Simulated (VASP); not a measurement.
# MgO (P6_3/mmc) in VASP: settings compared, part 2 of 2

VASP 6.6.1. Earlier steps stand in the parts before.

## (4) Single point, r2SCAN

Input file POSCAR:

```
MgO
1.0
    2.9230552965      0.0000000000      0.0000000000
   -1.4615276482      2.5314401434      0.0000000000
    0.0000000000      0.0000000000      5.0921016473
Mg O
2 2
Direct
    0.0000000000      0.0000000000      0.0000000000
    0.0000000000      0.0000000000      0.5000000000
    0.3333333333      0.6666666667      0.2500000000
    0.6666666667      0.3333333333      0.7500000000
```

Input file INCAR.step1:

```
ALGO = Normal ; EDIFF = 1E-5
ENCUT = 660 ; GGA = PE
GGA_COMPAT = False ; ISMEAR = 0
LASPH = True ; LCHARG = False
LREAL = False ; LWAVE = True
NBANDS = 16 ; NELM = 120
PREC = Accurate ; SIGMA = 0.01
```

Input file INCAR.step2:

```
ALGO = Normal ; EDIFF = 1E-6
ENCUT = 660 ; GGA_COMPAT = False
ISIF = 2 ; ISMEAR = 0
ISTART = 1 ; LASPH = True
LCHARG = True ; LELF = True
LMIXTAU = True ; LREAL = False
LVHAR = True ; LWAVE = False
METAGGA = R2SCAN ; NBANDS = 16
NELM = 120 ; PREC = Accurate
SIGMA = 0.01
```

Input file KPOINTS:

```
k-points
0
Gamma
  6 6 2
```

Potentials or basis: VASP PAW PBE potentials, release 64 (Mg, O).

Started as:

```sh
$ cat potpaw_PBE.64/Mg/POTCAR potpaw_PBE.64/O/POTCAR > POTCAR
$ cp INCAR.step1 INCAR
$ mpirun -np 1 vasp_std > vasp.out
$ cp INCAR.step2 INCAR
$ mpirun -np 1 vasp_std > vasp.out
```

OUTCAR:

```text
EDIFF = 1E-6
   ENCUT = 660
   ISIF = 2
   ISMEAR = 0
   ISTART = 1
   LASPH = True
   LREAL = False
   METAGGA = R2SCAN
   NELM = 120
   PREC = Accurate

 ion  position               nearest neighbor table
   1  0.000  0.000  0.000-   3 2.11   4 2.11   3 2.11   4 2.11   4 2.11   3 2.11   2 2.55   2 2.55

   2  0.000  0.000  0.500-   3 2.11   4 2.11   3 2.11   4 2.11   4 2.11   3 2.11   1 2.55   1 2.55

   3  0.333  0.667  0.250-   1 2.11   2 2.11   1 2.11   2 2.11   1 2.11   2 2.11
[... 455 lines left out ...]

  FORCE on cell =-STRESS in cart. coord.  units (eV):
  Direction    XX          YY          ZZ          XY          YZ          ZX
  --------------------------------------------------------------------------------------
  -------------------------------------------------------------------------------------
  Total       -0.3069872     -0.3069872     -0.3350504     -0.0000000      0.0000000     -0.0000000
  in kB      -13.0535626    -13.0535626    -14.2468558     -0.0000000      0.0000000     -0.0000000
  external PRESSURE =     -13.4513270 kB  Pullay stress =       0.0000000 kB

 VOLUME and BASIS-vectors are now :
 -----------------------------------------------------------------------------
  energy-cutoff  :      660.00
  volume of cell :       37.68
      direct lattice vectors                 reciprocal lattice vectors
     2.923055296  0.000000000  0.000000000     0.342107794  0.197516027  0.000000000
    -1.461527648  2.531440143  0.000000000     0.000000000  0.395032054  0.000000000
     0.000000000  0.000000000  5.092101647     0.000000000  0.000000000  0.196382568

 POSITION                                       TOTAL-FORCE (eV/Angst)
 -----------------------------------------------------------------------------------
      0.00000      0.00000      0.00000         0.000000      0.000000      0.000000
      0.00000      0.00000      2.54605         0.000000      0.000000      0.000000
     -0.00000      1.68763      1.27303        -0.000000      0.000000      0.000000
      1.46153      0.84381      3.81908         0.000000     -0.000000     -0.000000
 -----------------------------------------------------------------------------------
    total drift:                               -0.000000      0.000000     -0.000000

  FREE ENERGIE OF THE ION-ELECTRON SYSTEM (eV)
  ---------------------------------------------------
  free  energy   TOTEN  =       -31.6951243964 eV

  energy  without entropy=      -31.6951243964  energy(sigma->0) =      -31.69512440
```

OUTCAR.step1:

```text
EDIFF = 1E-5
   ENCUT = 660
   GGA = PE
   ISMEAR = 0
[... 486 lines left out ...]
      0.00000      0.00000      0.00000         0.000000      0.000000     -0.000000
      0.00000      0.00000      2.54605         0.000000      0.000000     -0.000000
     -0.00000      1.68763      1.27303        -0.000000      0.000000      0.000000
      1.46153      0.84381      3.81908         0.000000     -0.000000     -0.000000
 -----------------------------------------------------------------------------------
    total drift:                               -0.000000      0.000000     -0.000000

  FREE ENERGIE OF THE ION-ELECTRON SYSTEM (eV)
  ---------------------------------------------------
  free  energy   TOTEN  =       -23.2129926895 eV

  energy  without entropy=      -23.2129926895  energy(sigma->0) =      -23.21299269
```

It took 63 s on 1 thread of Intel Xeon 8259CL, shared host; peak memory 0.18 GiB.

Results:

```yaml
Free_energy: -31.6951 eV
Pressure: -1.3 GPa
Band_gap_on_the_k_mesh: 5.32 eV, direct
```

Levels at points of the mesh, in eV from the valence-band top:
```
           k point  band 4  band 5  band 6  band 7  band 8  band 9  band 10  band 11  band 12  band 13
(0.00, 0.00, 0.00)   -0.54   -0.54   -0.52    0.00    0.00    5.32     9.05    12.92    14.01    18.10
(0.50, 0.00, 0.00)   -3.56   -2.68   -1.60   -1.26   -0.74    9.38    10.55    11.38    12.85    13.34
(0.00, 0.00, 0.50)   -3.08   -0.27   -0.27   -0.27   -0.27    7.80     7.80    12.97    12.97    17.71
(0.50, 0.00, 0.50)   -4.40   -1.56   -1.56   -1.01   -1.01    9.65     9.65    11.89    11.89    14.15
```

Caveat: the k points lie up to 0.62 Å⁻¹ apart; the PAW data sets were made with another functional, which shifts forces and pressure a little.

## (5) Single point, r2SCAN

POSCAR is that of step 4.

Input file INCAR.step1:

```
SYSTEM = MgO
  PREC = Accurate
  ENCUT = 660
  ISMEAR = 0
  SIGMA = 0.01
  LREAL = .False.
  LASPH = .True.
  NELM = 120
  NBANDS = 16
  GGA = PE
  ALGO = Normal
  EDIFF = 1E-5
  LWAVE = .True.
  LCHARG = .False.
  GGA_COMPAT = .False.
```

Input file INCAR.step2:

```
SYSTEM = MgO
  PREC = Accurate
  ENCUT = 660
  EDIFF = 1E-6
  ISMEAR = 0
  SIGMA = 0.01
  LREAL = .False.
  LASPH = .True.
  NELM = 120
  ALGO = Normal
  ISIF = 2
  LWAVE = .False.
  LCHARG = .False.
  METAGGA = R2SCAN
  LMIXTAU = .True.
  NBANDS = 16
  ISTART = 1
  GGA_COMPAT = .False.
```

Input file KPOINTS:

```
Automatic mesh
0
Gamma
  6 6 2
  0 0 0
```

Started as:

```sh
$ cat potpaw_PBE.64/Mg/POTCAR potpaw_PBE.64/O/POTCAR > POTCAR
$ cp INCAR.step1 INCAR
$ mpirun -np 1 vasp_std > vasp.out
$ cp INCAR.step2 INCAR
$ mpirun -np 1 vasp_std > vasp.out
```

Run time: 75 s. Hardware: 1 thread of Intel Xeon 8259CL, shared host; peak memory 0.18 GiB.

It converged, with:

* Free energy: -31.6951 eV
* Pressure: -1.3 GPa
* Band gap on the k mesh: 5.32 eV, direct

Stress tensor (GPa, compression positive):
```
-1.31  0.00  0.00
 0.00 -1.31  0.00
 0.00  0.00 -1.42
```

Levels at points of the mesh, in eV from the valence-band top:
| k point | band 6 | band 7 | band 8 | band 9 | band 10 | band 11 |
| --- | --- | --- | --- | --- | --- | --- |
| (0.00, 0.00, 0.00) | -0.52 | 0.00 | 0.00 | 5.32 | 9.05 | 12.92 |
| (0.50, 0.00, 0.00) | -1.60 | -1.26 | -0.74 | 9.38 | 10.55 | 11.38 |
| (0.00, 0.00, 0.50) | -0.27 | -0.27 | -0.27 | 7.80 | 7.80 | 12.97 |
| (0.50, 0.00, 0.50) | -1.56 | -1.01 | -1.01 | 9.65 | 9.65 | 11.89 |

Caveat: the k points lie up to 0.62 Å⁻¹ apart; the PAW data sets were made with another functional, which shifts forces and pressure a little.

## (6) Summary

| level | k mesh | cutoff (eV) | gap on the mesh (eV) | pressure (GPa) |
| --- | --- | --- | --- | --- |
| PBE | 6 × 6 × 2 | 600 | 4.46 | 4.7 |
| PBE | 6 × 6 × 4 | 600 | 4.46 | 4.7 |
| r2SCAN | 6 × 6 × 2 | 660 | 5.32 | -1.3 |

Alike in all rows: task single point; potentials or basis VASP PAW PBE potentials, release 64 (Mg, O); no spin polarisation; cell as given; smearing gaussian 0.01 eV.

Caveats: some runs use coarse meshes; the PAW data sets were made with another functional, which shifts forces and pressure a little (some runs).

Total energies depend on the potentials used, so only differences within one code and one set of settings carry meaning.
